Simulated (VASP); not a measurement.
# LiTmH4 in VASP: further runs, part 2 of 2

VASP 6.6.1.

## 3. Single point, PBE

This run uses another cell than the first one, of 12.64 Å³/atom.

The input, INCAR:

```
PREC     = Accurate       # precision mode
ENCUT    = 750            # plane-wave cutoff, eV
EDIFF    = 1E-6           # SCF threshold, eV
ISMEAR   = 0              # smearing method
SIGMA    = 0.15           # smearing width, eV
LREAL    = False          # projectors in reciprocal space
LASPH    = True           # aspherical terms in the spheres
NELM     = 200            # most SCF steps
ALGO     = Normal         # electronic algorithm
ISIF     = 2              # what is computed and relaxed
LWAVE    = False          # write WAVECAR
LCHARG   = False          # write CHGCAR
GGA      = PE             # functional
NBANDS   = 17             # bands
GGA_COMPAT= False        
LMAXMIX  = 6              # l up to which the mixer works
```

The input, KPOINTS:

```
Automatic mesh
0
Gamma
  3 3 3
```

The input, POSCAR:

```
LiTmH4
1.0
    5.1004714580      0.0000000000      0.0000000000
    0.0000000000      2.7157827854      2.7371449139
    0.0000000000     -2.7157827854      2.7371449139
Li Tm H
1 1 4
Direct
    0.0000000000     -0.0587107882     -0.0587107882
    0.0000000000      0.4403202438      0.4403202438
    0.7896325341      0.9401282483      0.4368086890
    0.2103674659      0.4368086890      0.9401282483
    0.7896325341      0.4368086890      0.9401282483
    0.2103674659      0.9401282483      0.4368086890
```

Potentials or basis: VASP PAW PBE potentials, release 64 (Li_sv, Tm_3, H), 4f in core.

Run with:

```sh
> cat potpaw_PBE.64/Li_sv/POTCAR potpaw_PBE.64/Tm_3/POTCAR potpaw_PBE.64/H/POTCAR > POTCAR
> mpirun -np 1 vasp_std > vasp.out
```

OUTCAR:

```text
PREC = Accurate
   ENCUT = 750
   EDIFF = 1E-6
   ISMEAR = 0
   LREAL = False
   LASPH = True
   NELM = 200
   ISIF = 2
   GGA = PE

 ion  position               nearest neighbor table
   1  0.000  0.941  0.941-   2 2.72   2 2.72   2 2.73   2 2.74
   2  0.000  0.440  0.440-   3 2.21   4 2.21   5 2.21   6 2.21   4 2.21   5 2.21   3 2.21   6 2.21
                             1 2.72   1 2.72   1 2.73   1 2.74
   3  0.790  0.940  0.437-   2 2.21   2 2.21
   4  0.210  0.437  0.940-   2 2.21   2 2.21
   5  0.790  0.437  0.940-   2 2.21   2 2.21
   6  0.210  0.940  0.437-   2 2.21   2 2.21

  LATTYP: Found a base centered orthorhombic cell.
 ALAT       =     5.4315655708
 B/A-ratio  =     1.0078659194
 C/A-ratio  =     0.9390426004

  Lattice vectors:

 A1 = (   0.0000000000,   2.7157827854,  -2.7371449139)
 A2 = (   0.0000000000,   2.7157827854,   2.7371449139)
 A3 = (   5.1004714580,   0.0000000000,   0.0000000000)

Analysis of symmetry for initial positions (statically):
=====================================================================
[... 168 lines left out ...]
 fundamental gap:      0.9443951545
 Fermi energy:         0.4031814179

 k-point     1 :       0.0000    0.0000    0.0000
  band No.  band energies     occupation
      1     -46.6334      2.00000
      2     -25.1743      2.00000
      3     -25.1230      2.00000
      4     -25.1083      2.00000
      5      -6.6957      2.00000
      6      -3.8929      2.00000
[... 137 lines left out ...]
      4     -25.1464      2.00000
      5      -4.3586      2.00000
      6      -3.4150      2.00000
[... 9 lines left out ...]
     16       9.0394      0.00000
     17       9.1853      0.00000

------------------------ aborting loop because EDIFF is reached ----------------------------------------

  FORCE on cell =-STRESS in cart. coord.  units (eV):
  Direction    XX          YY          ZZ          XY          YZ          ZX
  --------------------------------------------------------------------------------------
  -------------------------------------------------------------------------------------
  Total        0.3564048      0.4137321     -0.1038800      0.0000000      0.0000000      0.0000000
  in kB        7.5304507      8.7417164     -2.1948739      0.0000000      0.0000000      0.0000000
  external PRESSURE =       4.6924310 kB  Pullay stress =       0.0000000 kB

 VOLUME and BASIS-vectors are now :
 -----------------------------------------------------------------------------
  energy-cutoff  :      750.00
  volume of cell :       75.83
      direct lattice vectors                 reciprocal lattice vectors
     5.100471458  0.000000000  0.000000000     0.196060307  0.000000000  0.000000000
     0.000000000  2.715782785  2.737144914     0.000000000  0.184108981  0.182672097
     0.000000000 -2.715782785  2.737144914     0.000000000 -0.184108981  0.182672097

 POSITION                                       TOTAL-FORCE (eV/Angst)
 -----------------------------------------------------------------------------------
      0.00000      0.00000      5.15289         0.000000     -0.000000      0.004088
      0.00000      0.00000      2.41044         0.000000     -0.000000     -0.024985
      4.02750      1.36691      3.76888        -0.003215     -0.010211      0.005224
      1.07297     -1.36691      3.76888         0.003215      0.010211      0.005224
      4.02750     -1.36691      3.76888        -0.003215      0.010211      0.005224
      1.07297      1.36691      3.76888         0.003215     -0.010211      0.005224
 -----------------------------------------------------------------------------------
    total drift:                                0.000000     -0.000001      0.000358

  FREE ENERGIE OF THE ION-ELECTRON SYSTEM (eV)
  ---------------------------------------------------
  free  energy   TOTEN  =       -20.2984600985 eV

  energy  without entropy=      -20.2706334057  energy(sigma->0) =      -20.28454675
```

OSZICAR:

```text
N       E                     dE             d eps       ncg     rms          rms(c)
DAV:   1     0.668067471364E+02    0.66807E+02   -0.71180E+03   272   0.107E+03
DAV:   2    -0.128395313429E+02   -0.79646E+02   -0.72638E+02   272   0.276E+02
DAV:   3    -0.210298969217E+02   -0.81904E+01   -0.78016E+01   453   0.563E+01
DAV:   4    -0.218349224818E+02   -0.80503E+00   -0.79985E+00   448   0.139E+01
DAV:   5    -0.218662566609E+02   -0.31334E-01   -0.31327E-01   416   0.290E+00    0.249E+01
DAV:   6    -0.205827081009E+02    0.12835E+01   -0.75389E-01   432   0.575E+00    0.157E+01
DAV:   7    -0.203366244110E+02    0.24608E+00   -0.11755E+00   456   0.608E+00    0.272E+00
DAV:   8    -0.202976080704E+02    0.39016E-01   -0.16673E-01   406   0.329E+00    0.527E-01
DAV:   9    -0.202960225444E+02    0.15855E-02   -0.12662E-02   376   0.826E-01    0.251E-01
DAV:  10    -0.202973529616E+02   -0.13304E-02   -0.10648E-03   335   0.205E-01    0.118E-01
DAV:  11    -0.202984052123E+02   -0.10523E-02   -0.14083E-03   316   0.191E-01    0.301E-02
DAV:  12    -0.202984412766E+02   -0.36064E-04   -0.13720E-04   448   0.752E-02    0.412E-02
DAV:  13    -0.202984592107E+02   -0.17934E-04   -0.51690E-05   334   0.559E-02    0.226E-02
DAV:  14    -0.202984604673E+02   -0.12566E-05   -0.60081E-06   352   0.183E-02    0.843E-03
DAV:  15    -0.202984600985E+02    0.36885E-06   -0.60396E-07   304   0.680E-03
   1 F= -.20298460E+02 E0= -.20284547E+02  d E =-.278267E-01
```

stdout:

```text
POSCAR found type information on POSCAR LiTmH
 POSCAR found :  3 types and       6 ions
 scaLAPACK will be used
 LDA part: xc-table for (Slater+PW92), standard interpolation
 POSCAR, INCAR and KPOINTS ok, starting setup
 FFT: planning ... GRIDC
 FFT: planning ... GRID_SOFT
 FFT: planning ... GRID
 WAVECAR not read
 entering main loop
```

Run time: 31 s. Hardware: 1 thread of Intel Xeon Platinum 8488C (Sapphire Rapids), shared host; peak memory 0.24 GiB.

What came out:

- Free energy: -20.2985 eV
- Pressure: 0.5 GPa
- Largest force: 0.025 eV/Å
- Band gap on the k mesh: zero (bands 8 and 9 overlap by 0.49 eV)

Forces in eV/Å, atoms in the order of the input:
```
Li   0.000  0.000  0.004
Tm   0.000  0.000 -0.025
H   -0.003 -0.010  0.005
H    0.003  0.010  0.005
H   -0.003  0.010  0.005
H    0.003 -0.010  0.005
```

Caveat: the k points lie up to 0.54 Å⁻¹ apart; spin-orbit coupling is left out, which moves the levels of the heavy elements; the 4f electrons are frozen in the core, so they carry no moment and show no levels. Spin polarisation is off, so any magnetic state and its effect on volume and gap are missing.

## 4. Single point, PBE

This run uses another cell than the first one, of 10.34 Å³/atom.

The input, INCAR:

```
PREC = Accurate
ENCUT = 750
EDIFF = 1E-6
ISMEAR = 0
SIGMA = 0.15
LREAL = F
LASPH = T
NELM = 200
ALGO = Normal
ISIF = 2
LWAVE = F
LCHARG = F
GGA = PE
NBANDS = 17
GGA_COMPAT = F
LMAXMIX = 6
```

The input, KPOINTS:

```
Automatic mesh
0
Gamma
  4 4 3
```

The input, POSCAR:

```
LiTmH4
1.0
    3.5325900358      0.0000000000      0.0000000000
    0.0000000000      3.5325900358      0.0000000000
    0.0000000000      0.0000000000      4.9703349213
Li Tm H
1 1 4
Direct
    0.0000000000      0.0000000000      0.0000000000
    0.5000000000      0.5000000000      0.5000000000
    0.5000000000      0.0000000000      0.7483274646
    0.0000000000      0.5000000000      0.2516725354
    0.5000000000      0.0000000000      0.2516725354
    0.0000000000      0.5000000000      0.7483274646
```

Run with:

```sh
> cat potpaw_PBE.64/Li_sv/POTCAR potpaw_PBE.64/Tm_3/POTCAR potpaw_PBE.64/H/POTCAR > POTCAR
> mpirun -np 1 vasp_std > vasp.out
```

Run time: 29 s. Hardware: 1 thread of Intel Xeon Platinum 8488C (Sapphire Rapids), shared host; peak memory 0.22 GiB.

It converged, with:

| Item | Value |
| --- | --- |
| Free energy | -22.2457 eV |
| Pressure | 0.5 GPa |
| Largest force | 0.006 eV/Å |
| Band gap on the k mesh | zero (bands 8 and 9 overlap by 0.70 eV) |

Forces in eV/Å, atoms in the order of the input:
```
Li   0.000  0.000  0.000
Tm   0.000  0.000  0.000
H    0.000  0.000  0.006
H    0.000  0.000 -0.006
H    0.000  0.000 -0.006
H    0.000  0.000  0.006
```

Stress tensor (GPa, compression positive):
```
0.65 0.00 0.00
0.00 0.65 0.00
0.00 0.00 0.09
```

Levels at points of the mesh, in eV from the Fermi level:
```tsv
k point	band 6	band 7	band 8	band 9	band 10	band 11
(0.00, 0.00, 0.00)	-3.13	-3.10	0.33	1.17	4.01	4.01
(0.50, 0.00, 0.00)	-3.77	-3.37	-0.94	1.24	3.55	4.49
(0.50, 0.50, 0.00)	-3.13	-2.71	-2.71	-0.37	1.51	5.26
```

Caveat: the k points lie up to 0.44 Å⁻¹ apart, too coarse for converged energies and pressures of a metal; spin-orbit coupling is left out, which moves the levels of the heavy elements; the 4f electrons are frozen in the core, so they carry no moment and show no levels. Spin polarisation is off, so any magnetic state and its effect on volume and gap are missing.

## 5. The runs side by side

```csv
cell,k mesh,gap on the mesh (eV),pressure (GPa),largest force (eV/Å)
"a = 4.263, b = 4.263, c = 3.509 Å, 6 atoms, atomic positions A",3 × 3 × 3,-,0.2,0.04
"a = 5.100, b = 3.856, c = 3.856 Å, angles 89.6, 90.0, 90.0°, 6 atoms, atomic positions B",3 × 3 × 3,none,0.5,0.02
"a = 3.533, b = 3.533, c = 4.970 Å, 6 atoms, atomic positions C",4 × 4 × 3,none,0.5,0.01
```

Alike in all rows: task single point; level PBE; potentials or basis VASP PAW PBE potentials, release 64 (Li_sv, Tm_3, H), 4f in core; no spin polarisation; cutoff (eV) 750; smearing gaussian 0.15 eV.

Caveats: all runs use coarse meshes; spin-orbit coupling is left out, which moves the levels of the heavy elements; the 4f electrons are frozen in the core, so they carry no moment and show no levels.

Absolute energies hang on the potentials; compare differences alone.
